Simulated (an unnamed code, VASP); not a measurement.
## CoSn3 in VASP and in the unnamed code

INCAR

```
PREC     = Accurate       # precision mode
ENCUT    = 520            # plane-wave cutoff, eV
EDIFF    = 1E-6           # SCF threshold, eV
ISMEAR   = 0              # smearing method
SIGMA    = 0.1            # smearing width, eV
LREAL    = False          # projectors in reciprocal space
LASPH    = True           # aspherical terms in the spheres
NELM     = 80             # most SCF steps
ALGO     = Fast           # electronic algorithm
ISIF     = 2              # what is computed and relaxed
LWAVE    = False          # write WAVECAR
LCHARG   = False          # write CHGCAR
GGA      = PE             # functional
NBANDS   = 34             # bands
```

The input KPOINTS:

```
regular mesh
0
Gamma
  10 10 10
```

The input POSCAR:

```
CoSn3
1.0
    0.0000000000      3.5491965900      3.5491965900
    3.5491965900      0.0000000000      3.5491965900
    3.5491965900      3.5491965900      0.0000000000
Sn Co
3 1
Direct
    0.2500000000      0.2500000000      0.2500000000
    0.7500000000      0.7500000000      0.7500000000
    0.5000000000      0.5000000000      0.5000000000
    0.0000000000      0.0000000000      0.0000000000
```

Input for the unnamed code:

```yaml
crystal:
  lattice:
    - [0.0, 3.5491966044, 3.5491966044]
    - [3.5491966044, 0.0, 3.5491966044]
    - [3.5491966044, 3.5491966044, 0.0]
  atoms:
    - { symbol: Sn, position: [0.25, 0.25, 0.25] }
    - { symbol: Sn, position: [0.75, 0.75, 0.75] }
    - { symbol: Sn, position: [0.5, 0.5, 0.5] }
    - { symbol: Co, position: [0.0, 0.0, 0.0] }
basis:
  ecutwfc: 420
kpoints:
  mp_grid: { grid: [10, 10, 10] }
hamiltonian:
  xc: pbe
scf:
  occupations: { method: gaussian, width: 0.1 }
  lower_state_search: "off"
output:
  forces: true
  stress: true
  eigenvalues: true
```

Alike in both runs: task single point; functional PBE; k mesh 10 × 10 × 10; occupations gaussian, width 0.1 eV; no spin polarisation.

|  | VASP | unnamed code |
| --- | --- | --- |
| version | VASP 6.6.1 | unnamed code |
| potentials or method | VASP PAW PBE potentials, release 64 (Sn_d, Co), cutoff 520 eV | scalar-relativistic, plane waves, PAW |
| valence electrons in the cell | 51 | 59 |

|  | VASP | unnamed code | unnamed code less VASP |
| --- | --- | --- | --- |
| gap on the k mesh at the Fermi level (eV) | none | none | - |
| pressure (GPa) | -1.0 | -1.1 | -0.02 |

A gap of «none» marks a metal or a gap that the smearing closes. VASP's potentials hold 51 valence electrons a cell and the unnamed code's 59, so a difference there can come from the potentials and not from the codes.

Cost of the runs:

- unnamed code: 13 s of wall time on 1 thread of an Arm Neoverse V2, started by `dft run input.yaml --threads 1 --pin off --max-ram 2560MiB --backend cpu --events-out ev --progress --plain --runs-dir out`.

Each time is that of a single run on a shared host, so it is rough. A run may also have computed things that aren't shown. The unnamed code was a development build. These times show the scale of the cost.
